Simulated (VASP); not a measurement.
# MgS (Fm-3m) in VASP: notebook

Runs on MgS. Level: LDA. Tasks: elastic constants.

All numbers are computed with VASP 6.6.1; they aren't measurements. Logs are shortened: lines on timing, memory, paths and dates and some standing lists are left out, and cuts for length are marked.

**1. The cell of the first run**

It takes space group Fm-3m (No. 225, cubic). Conventional cell: a = 5.007 Å, b = 5.007 Å, c = 5.007 Å, α = 90.00°, β = 90.00°, γ = 90.00°. Mg (site symmetry m-3m) has 6 S at 2.50 Å within 3.3 Å. Within 3.3 Å of S (site symmetry m-3m) lie 6 Mg at 2.50 Å.

**2. Elastic constants, LDA**

INCAR reads:

```
SYSTEM = MgS
PREC = Accurate ; ENCUT = 600
EDIFF = 1E-8 ; ISMEAR = 0
SIGMA = 0.01 ; LREAL = .FALSE.
LASPH = .TRUE. ; NELM = 60
ALGO = Normal ; ISIF = 3
LWAVE = .FALSE. ; LCHARG = .FALSE.
IBRION = 6 ; NFREE = 2
POTIM = 0.015 ; NSW = 1
```

KPOINTS reads:

```
regular mesh
0
G
  8 8 8
  0 0 0
```

POSCAR reads:

```
MgS
1.0
    0.0000000000      2.5033509830      2.5033509830
    2.5033509830      0.0000000000      2.5033509830
    2.5033509830      2.5033509830      0.0000000000
Mg S
1 1
Direct
    0.0000000000      0.0000000000      0.0000000000
    0.5000000000      0.5000000000      0.5000000000
```

Potentials or basis: VASP PAW LDA potentials, release 64 (Mg, S).

Launch:

```sh
> cat potpaw_LDA.64/Mg/POTCAR potpaw_LDA.64/S/POTCAR > POTCAR
> mpirun -np 1 vasp_std > vasp.out
```

OUTCAR:

```text
SYSTEM = MgS
   PREC = Accurate
   ENCUT = 600
   EDIFF = 1E-8
   ISMEAR = 0
   LREAL = .FALSE.
   LASPH = .TRUE.
   NELM = 60
   ISIF = 3
   IBRION = 6
   NFREE = 2
   POTIM = 0.015
   NSW = 1

 ion  position               nearest neighbor table
   1  0.000  0.000  0.000-   2 2.50   2 2.50   2 2.50   2 2.50   2 2.50   2 2.50
   2  0.500  0.500  0.500-   1 2.50   1 2.50   1 2.50   1 2.50   1 2.50   1 2.50

  LATTYP: Found a face centered cubic cell.
 ALAT       =     5.0067019660

  Lattice vectors:

 A1 = (   0.0000000000,   2.5033509830,   2.5033509830)
 A2 = (   2.5033509830,   0.0000000000,   2.5033509830)
 A3 = (   2.5033509830,   2.5033509830,   0.0000000000)

Analysis of symmetry for initial positions (statically):
=====================================================================
 Subroutine PRICEL returns:
 Original cell was already a primitive cell.

 Routine SETGRP: Setting up the symmetry group for a
 face centered cubic supercell.

 Subroutine GETGRP returns: Found 48 space group operations
 (whereof 48 operations were pure point group operations)
 out of a pool of 48 trial point group operations.

The static configuration has the point symmetry O_h .

Analysis of symmetry for dynamics (positions and initial velocities):
=====================================================================
 Subroutine PRICEL returns:
 Original cell was already a primitive cell.

 Routine SETGRP: Setting up the symmetry group for a
 face centered cubic supercell.

 Subroutine GETGRP returns: Found 48 space group operations
 (whereof 48 operations were pure point group operations)
 out of a pool of 48 trial point group operations.

The dynamic configuration has the point symmetry O_h .

 Subroutine INISYM returns: Found 48 space group operations
 (whereof 48 operations are pure point group operations),
 and found     1 'primitive' translations

----------------------------------------------------------------------------------------

                                     Primitive cell

  volume of cell :      31.3758

  direct lattice vectors                    reciprocal lattice vectors
     0.000000000  2.503350983  2.503350983    -0.199732280  0.199732280  0.199732280
     2.503350983  0.000000000  2.503350983     0.199732280 -0.199732280  0.199732280
     2.503350983  2.503350983  0.000000000     0.199732280  0.199732280 -0.199732280

  length of vectors
     3.540272912  3.540272912  3.540272912     0.345946457  0.345946457  0.345946457

  position of ions in fractional coordinates (direct lattice)
     0.000000000  0.000000000  0.000000000
     0.500000000  0.500000000  0.500000000

  ion indices of the primitive-cell ions
   primitive index   ion index
                 1           1
                 2           2

----------------------------------------------------------------------------------------

 KPOINTS: regular mesh

Automatic generation of k-mesh.
 Grid dimensions read from file:
 generate k-points for:    8    8    8

 Generating k-lattice:

  Cartesian coordinates                     Fractional coordinates (reciprocal lattice)
    -0.024966535  0.024966535  0.024966535     0.125000000  0.000000000  0.000000000
     0.024966535 -0.024966535  0.024966535     0.000000000  0.125000000  0.000000000
     0.024966535  0.024966535 -0.024966535     0.000000000  0.000000000  0.125000000

  Length of vectors
     0.043243307  0.043243307  0.043243307

  Shift w.r.t. Gamma in fractional coordinates (k-lattice)
     0.000000000  0.000000000  0.000000000

 Subroutine IBZKPT returns following result:
 ===========================================

 Found     29 irreducible k-points:

 Following reciprocal coordinates:
            Coordinates               Weight
  0.000000  0.000000  0.000000      1.000000
  0.125000  0.000000  0.000000      8.000000
  0.250000  0.000000  0.000000      8.000000
  0.375000  0.000000  0.000000      8.000000
  0.500000  0.000000  0.000000      4.000000
  0.125000  0.125000  0.000000      6.000000
[... 16 lines left out ...]
  0.500000  0.250000  0.125000     48.000000
 -0.375000  0.250000  0.125000     24.000000
[... 35 lines left out ...]
   EFERMI_NEDOS =   21; number of points for ismear=-14 and -15
   IALGO  =     38    algorithm
   IMIX   =      4    mixing-type and parameters
     AMIX     =   0.40;   BMIX     =  1.00
     AMIX_MAG =   1.60;   BMIX_MAG =  1.00
  volume/ion in A,a.u.               =      15.69       105.87
  Fermi-wavevector in a.u.,A,eV,Ry     =   1.038101  1.961727 14.662378  1.077654
  Thomas-Fermi vector in A             =   2.172570
   LORBIT       =      0    0 simple, 1 ext, 2 COOP (PROOUT), +10 PAW based schemes
   GGA     = CA    functional components
   LHFCALC =     F    Hartree Fock is set to
   AEXX    =    0.0000 exact exchange contribution
   IVDW    =     0    specifies the selected vdW correction
   LEPSILON=     F    determine dielectric tensor
[... 54 lines left out ...]

  energy without entropy =       -9.55175172  energy(sigma->0) =       -9.55175172

 E-fermi :   4.7655     XC(G=0): -10.4715

 val. band max:        4.6893739337   @ k =   0.0000   0.0000   0.0000
 cond. band min:       7.4873171213   @ k =   0.5000   0.5000   0.0000
 fundamental gap:      2.7979431876
 Fermi energy:         4.7655162163

 k-point     1 :       0.0000    0.0000    0.0000
  band No.  band energies     occupation
      1      -8.6679      2.00000
      2       4.6890      2.00000
      3       4.6894      2.00000
      4       4.6894      2.00000
      5       9.1586      0.00000
      6      12.4227      0.00000
      7      12.4227      0.00000
      8      12.4231      0.00000
[... 243 lines left out ...]
 k-point    24 :      -0.3750    0.2500    0.1250
  band No.  band energies     occupation
      1      -6.7615      2.00000
      2      -0.2913      2.00000
      3       2.1452      2.00000
      4       3.2916      2.00000
      5      10.3350      0.00000
      6      10.8729      0.00000
      7      13.3161      0.00000
      8      14.5289      0.00000

 [... further k-points ...]

------------------------ aborting loop because EDIFF is reached ----------------------------------------

  FORCE on cell =-STRESS in cart. coord.  units (eV):
  Direction    XX          YY          ZZ          XY          YZ          ZX
  --------------------------------------------------------------------------------------
  -------------------------------------------------------------------------------------
  Total        1.2641240      1.2557887      1.2557887      0.0000000      0.0000000      0.0000000
  in kB       64.5513081     64.1256721     64.1256721      0.0000000      0.0000000      0.0000000
  external PRESSURE =      64.2675508 kB  Pullay stress =       0.0000000 kB
[... 17 lines left out ...]
  FREE ENERGIE OF THE ION-ELECTRON SYSTEM (eV)
  ---------------------------------------------------
  free  energy   TOTEN  =        -9.5517517226 eV

  energy  without entropy=       -9.5517517226  energy(sigma->0) =       -9.55175172

 INTERNAL STRAIN TENSORS FROM STRAINED CELLS
 ============================================

 INTERNAL STRAIN TENSOR FOR ION    1 for displacements in x,y,z  (eV/Angst):
          X           Y           Z          XY          YZ          ZX
  --------------------------------------------------------------------------------
  x     0.00000    -0.00000     0.00000     0.00000    -0.00000     0.00000
  y    -0.00000    -0.00000    -0.00000     0.00000    -0.00000     0.00000
  z    -0.00000    -0.00000     0.00000    -0.00000     0.00000    -0.00000

 INTERNAL STRAIN TENSORS FROM DISPLACED ATOMS
 ============================================

 INTERNAL STRAIN TENSOR FOR ION    1 for displacements in x,y,z  (eV/Angst):
          X           Y           Z          XY          YZ          ZX
  --------------------------------------------------------------------------------
  x     0.00000     0.00000     0.00000     0.00000     0.00000     0.00000
  y     0.00000     0.00000     0.00000     0.00000     0.00000     0.00000
  z     0.00000     0.00000     0.00000     0.00000     0.00000     0.00000

 INTERNAL STRAIN TENSOR FOR ION    2 for displacements in x,y,z  (eV/Angst):
          X           Y           Z          XY          YZ          ZX
  --------------------------------------------------------------------------------
  x     0.00000     0.00000     0.00000     0.00000     0.00000     0.00000
  y     0.00000     0.00000     0.00000     0.00000     0.00000     0.00000
  z     0.00000     0.00000     0.00000     0.00000     0.00000     0.00000

 Eigenvectors and eigenvalues of the dynamical matrix
 ----------------------------------------------------

   1 f  =    9.102115 THz    57.190277 2PiTHz  303.613883 cm-1    37.643307 meV
             X         Y         Z           dx          dy          dz
      0.000000  0.000000  0.000000     0.000000    0.000000   -0.754063
      2.503351  2.503351  2.503351    -0.000000    0.000000    0.656803
[... 21 lines left out ...]
   6 f/i=    0.002096 THz     0.013171 2PiTHz    0.069922 cm-1     0.008669 meV
             X         Y         Z           dx          dy          dz
      0.000000  0.000000  0.000000    -0.579276   -0.304800   -0.054087
      2.503351  2.503351  2.503351    -0.665056   -0.349936   -0.062097

--------------------------------------------------------------------------------------------------------

 ELASTIC MODULI CONTR FROM IONIC RELAXATION (kBar)
 Direction    XX          YY          ZZ          XY          YZ          ZX
 --------------------------------------------------------------------------------
 XX           0.0000      0.0000      0.0000      0.0000      0.0000      0.0000
 YY           0.0000      0.0000      0.0000      0.0000      0.0000      0.0000
 ZZ           0.0000      0.0000      0.0000      0.0000      0.0000      0.0000
 XY           0.0000      0.0000      0.0000      0.0000      0.0000      0.0000
 YZ           0.0000      0.0000      0.0000      0.0000      0.0000      0.0000
 ZX           0.0000      0.0000      0.0000      0.0000      0.0000      0.0000
 --------------------------------------------------------------------------------

 TOTAL ELASTIC MODULI (kBar)
 Direction    XX          YY          ZZ          XY          YZ          ZX
 --------------------------------------------------------------------------------
 XX        2215.1604    461.7497    461.7497      0.0000      0.0000      0.0000
 YY         461.7497   2215.1604    461.7497      0.0000      0.0000      0.0000
 ZZ         461.7497    461.7497   2215.1604      0.0000     -0.0000     -0.0000
 XY           0.0000      0.0000      0.0000    613.8333      0.0000     -0.0000
 YZ           0.0000      0.0000     -0.0000      0.0000    613.8333      0.0000
 ZX           0.0000      0.0000     -0.0000     -0.0000      0.0000    613.8333
 --------------------------------------------------------------------------------
```

Wall time 2 min (1 thread of Intel Xeon 6975P-C (Granite Rapids), shared host); peak memory 0.22 GiB.

Results:

```
Elastic constants C11, C12, C44                         : 228, 53, 61 GPa
Voigt bulk modulus                                      : 111 GPa
Highest phonon frequency at Γ, LO-TO splitting left out : 304 cm⁻¹
```

Phonon frequencies in cm⁻¹ (negative: imaginary):
```csv
q point,frequencies
"(0.000, 0.000, 0.000)",0 0 0 304 304 304
```

Elastic tensor in Voigt notation (GPa, in the Cartesian axes of the cell as first typed):
```
228  53  53   0   0   0
 53 228  53   0   0   0
 53  53 228   0   0   0
  0   0   0  61   0   0
  0   0   0   0  61   0
  0   0   0   0   0  61
```

Clamped-ion elastic tensor (GPa):
```
228  53  53   0   0   0
 53 228  53   0   0   0
 53  53 228   0   0   0
  0   0   0  61   0   0
  0   0   0   0  61   0
  0   0   0   0   0  61
```

Note on the elastic constants: the cell is under a pressure of 6.4 GPa, the mean of the first three numbers on OUTCAR's first "in kB" line. That line isn't among those quoted here. By the convention of its IBRION = 6 tables, VASP leaves the pressure out of the nine constants of the upper-left block (C11, C12, …, C33). The slopes of stress against strain, which give the moduli and decide stability, include it. So 6.4 GPa was added to those nine, and the others, such as C44, are unchanged. That makes C11 228 GPa in place of 222, and the Voigt bulk modulus 111 GPa in place of 105. The table in the OUTCAR excerpt is as VASP printed it.

Caveat: the cell is under stress, which shifts elastic constants.

**3. Elastic constants, LDA**

This run uses another cell than the first one, of 16.14 Å³/atom.

INCAR reads:

```
SYSTEM = MgS
ALGO = Normal
EDIFF = 1E-8
ENCUT = 600
IBRION = 6
ISIF = 3
ISMEAR = 0
LASPH = .True.
LCHARG = .False.
LREAL = .False.
LWAVE = .False.
NELM = 60
NFREE = 2
NSW = 1
POTIM = 0.015
PREC = Accurate
SIGMA = 0.01
```

KPOINTS reads:

```
k-points
0
Gamma
  8 8 8
  0 0 0
```

POSCAR reads:

```
MgS
1.0
    0.0000000000      2.5269732956      2.5269732956
    2.5269732956      0.0000000000      2.5269732956
    2.5269732956      2.5269732956      0.0000000000
Mg S
1 1
Direct
    0.0000000000      0.0000000000      0.0000000000
    0.5000000000      0.5000000000      0.5000000000
```

Potentials or basis: VASP PAW LDA potentials, release 64 (Mg, S).

Launch:

```sh
> cat potpaw_LDA.64/Mg/POTCAR potpaw_LDA.64/S/POTCAR > POTCAR
> mpirun -np 1 vasp_std > vasp.out
```

It took 2.6 min on 1 thread of Intel Xeon 6975P-C (Granite Rapids), shared host; peak memory 0.23 GiB.

Results (log left out):

```yaml
Elastic_constants_C11_C12_C44: 201, 48, 60 GPa
Voigt_bulk_modulus: 99 GPa
Highest_phonon_frequency_at_Γ_LO-TO_splitting_left_out: 284 cm⁻¹
```

Phonon frequencies in cm⁻¹ (negative: imaginary):
| q point | frequencies |
| --- | --- |
| (0.000, 0.000, 0.000) | 0 0 0 284 284 284 |

Elastic tensor in Voigt notation (GPa, in the Cartesian axes of the cell as first typed):
```
201  48  48   0   0   0
 48 201  48   0   0   0
 48  48 201   0   0   0
  0   0   0  60   0   0
  0   0   0   0  60   0
  0   0   0   0   0  60
```

Clamped-ion elastic tensor (GPa):
```
201  48  48   0   0   0
 48 201  48   0   0   0
 48  48 201   0   0   0
  0   0   0  60   0   0
  0   0   0   0  60   0
  0   0   0   0   0  60
```

Note on the elastic constants: here the cell is under a pressure of 3.5 GPa, so 3.5 GPa was added to the nine constants of the upper-left block (C11, C12, …, C33). That makes C11 201 GPa in place of 198, and the Voigt bulk modulus 99 GPa in place of 96.

Caveat: the cell is under stress, which shifts elastic constants.

**4. Elastic constants, LDA**

This run uses another cell than the first one, of 16.48 Å³/atom.

INCAR reads:

```
ALGO = Normal
EDIFF = 1E-8
ENCUT = 600
GGA = CA
IBRION = 6
ISIF = 3
ISMEAR = 0
LASPH = True
LCHARG = False
LREAL = False
LWAVE = False
NELM = 60
NFREE = 2
NSW = 1
POTIM = 0.015
PREC = Accurate
SIGMA = 0.01
```

KPOINTS reads:

```
k-points
0
Gamma
  8 8 8
```

POSCAR reads:

```
MgS
1.0
    0.0000000000      2.5449609037      2.5449609037
    2.5449609037      0.0000000000      2.5449609037
    2.5449609037      2.5449609037      0.0000000000
Mg S
1 1
Direct
    0.0000000000      0.0000000000      0.0000000000
    0.5000000000      0.5000000000      0.5000000000
```

Launch:

```sh
> cat potpaw_LDA.64/Mg/POTCAR potpaw_LDA.64/S/POTCAR > POTCAR
> mpirun -np 1 vasp_std > vasp.out
```

It took 2.9 min on 1 thread of Intel Xeon 6975P-C (Granite Rapids), shared host; peak memory 0.23 GiB.

The run converged. Its results:

```yaml
Elastic_constants_C11_C12_C44: 183, 45, 58 GPa
Voigt_bulk_modulus: 91 GPa
Highest_phonon_frequency_at_Γ_LO-TO_splitting_left_out: 269 cm⁻¹
```

Phonon frequencies in cm⁻¹ (negative: imaginary):
```csv
q point,frequencies
"(0.000, 0.000, 0.000)",0 0 0 269 269 269
```

Elastic tensor in Voigt notation (GPa, in the Cartesian axes of the cell as first typed):
```
183  45  45   0   0   0
 45 183  45   0   0   0
 45  45 183   0   0   0
  0   0   0  58   0   0
  0   0   0   0  58   0
  0   0   0   0   0  58
```

Clamped-ion elastic tensor (GPa):
```
183  45  45   0   0   0
 45 183  45   0   0   0
 45  45 183   0   0   0
  0   0   0  58   0   0
  0   0   0   0  58   0
  0   0   0   0   0  58
```

Note on the elastic constants: here the cell is under a pressure of 1.4 GPa, so 1.4 GPa was added to the nine constants of the upper-left block (C11, C12, …, C33). That makes C11 183 GPa in place of 181, and the Voigt bulk modulus 91 GPa in place of 90.

Caveat: the cell is under stress, which shifts elastic constants.

**5. Elastic constants, LDA**

This run uses another cell than the first one, of 16.67 Å³/atom.

INCAR reads:

```
  ALGO = Normal
  EDIFF = 1E-8
  ENCUT = 600
  IBRION = 6
  ISIF = 3
  ISMEAR = 0
  LASPH = True
  LCHARG = False
  LREAL = False
  LWAVE = False
  NELM = 80
  NFREE = 2
  NSW = 1
  POTIM = 0.015
  PREC = Accurate
  SIGMA = 0.01
```

KPOINTS is that of step 4.

POSCAR reads:

```
MgS
1.0
    0.0000000000      2.5545658665      2.5545658665
    2.5545658665      0.0000000000      2.5545658665
    2.5545658665      2.5545658665      0.0000000000
Mg S
1 1
Direct
    0.0000000000      0.0000000000      0.0000000000
    0.5000000000      0.5000000000      0.5000000000
```

Launch:

```sh
> cat potpaw_LDA.64/Mg/POTCAR potpaw_LDA.64/S/POTCAR > POTCAR
> mpirun -np 1 vasp_std > vasp.out
```

It took 2.6 min on 1 thread of Intel Xeon 6975P-C (Granite Rapids), shared host; peak memory 0.23 GiB.

Results (log left out):

* Elastic constants C11, C12, C44: 173, 44, 58 GPa
* Voigt bulk modulus: 87 GPa
* Highest phonon frequency at Γ, LO-TO splitting left out: 261 cm⁻¹

Phonon frequencies in cm⁻¹ (negative: imaginary):
```csv
q point,frequencies
"(0.000, 0.000, 0.000)",0 0 0 261 261 261
```

Elastic tensor in Voigt notation (GPa, in the Cartesian axes of the cell as first typed):
```
173  44  44   0   0   0
 44 173  44   0   0   0
 44  44 173   0   0   0
  0   0   0  58   0   0
  0   0   0   0  58   0
  0   0   0   0   0  58
```

Clamped-ion elastic tensor (GPa):
```
173  44  44   0   0   0
 44 173  44   0   0   0
 44  44 173   0   0   0
  0   0   0  58   0   0
  0   0   0   0  58   0
  0   0   0   0   0  58
```

**6. Elastic constants, LDA**

This run uses another cell than the first one, of 16.86 Å³/atom.

INCAR reads:

```
ALGO = Normal ; EDIFF = 1E-8
ENCUT = 600 ; IBRION = 6
ISIF = 3 ; ISMEAR = 0
LASPH = True ; LCHARG = False
LREAL = False ; LWAVE = False
NBANDS = 11 ; NELM = 80
NFREE = 2 ; NSW = 1
POTIM = 0.015 ; PREC = Accurate
SIGMA = 0.01
```

KPOINTS is that of step 5.

POSCAR reads:

```
MgS
1.0
    0.0000000000      2.5641819422      2.5641819422
    2.5641819422      0.0000000000      2.5641819422
    2.5641819422      2.5641819422      0.0000000000
Mg S
1 1
Direct
    0.0000000000      0.0000000000      0.0000000000
    0.5000000000      0.5000000000      0.5000000000
```

Potentials or basis: VASP PAW LDA potentials, release 64 (Mg, S).

Launch:

```sh
> cat potpaw_LDA.64/Mg/POTCAR potpaw_LDA.64/S/POTCAR > POTCAR
> mpirun -np 1 vasp_std > vasp.out
```

It took 3.7 min on 1 thread of Intel Xeon 6975P-C (Granite Rapids), shared host; peak memory 0.25 GiB.

The run converged. Its results:

```
Elastic constants C11, C12, C44                         : 164, 43, 57 GPa
Voigt bulk modulus                                      : 83 GPa
Highest phonon frequency at Γ, LO-TO splitting left out : 253 cm⁻¹
```

Phonon frequencies in cm⁻¹ (negative: imaginary):
```
              q point        frequencies
(0.000, 0.000, 0.000)  0 0 0 253 253 253
```

Elastic tensor in Voigt notation (GPa, in the Cartesian axes of the cell as first typed):
```
164  43  43   0   0   0
 43 164  43   0   0   0
 43  43 164   0   0   0
  0   0   0  57   0   0
  0   0   0   0  57   0
  0   0   0   0   0  57
```

Clamped-ion elastic tensor (GPa):
```
164  43  43   0   0   0
 43 164  43   0   0   0
 43  43 164   0   0   0
  0   0   0  57   0   0
  0   0   0   0  57   0
  0   0   0   0   0  57
```

Note on the elastic constants: here the cell is under a tension of 0.52 GPa (a pressure of −0.52 GPa), so 0.52 GPa was taken from the nine constants of the upper-left block (C11, C12, …, C33). That makes C11 164 GPa in place of 165, and the Voigt bulk modulus 83 GPa in place of 84.
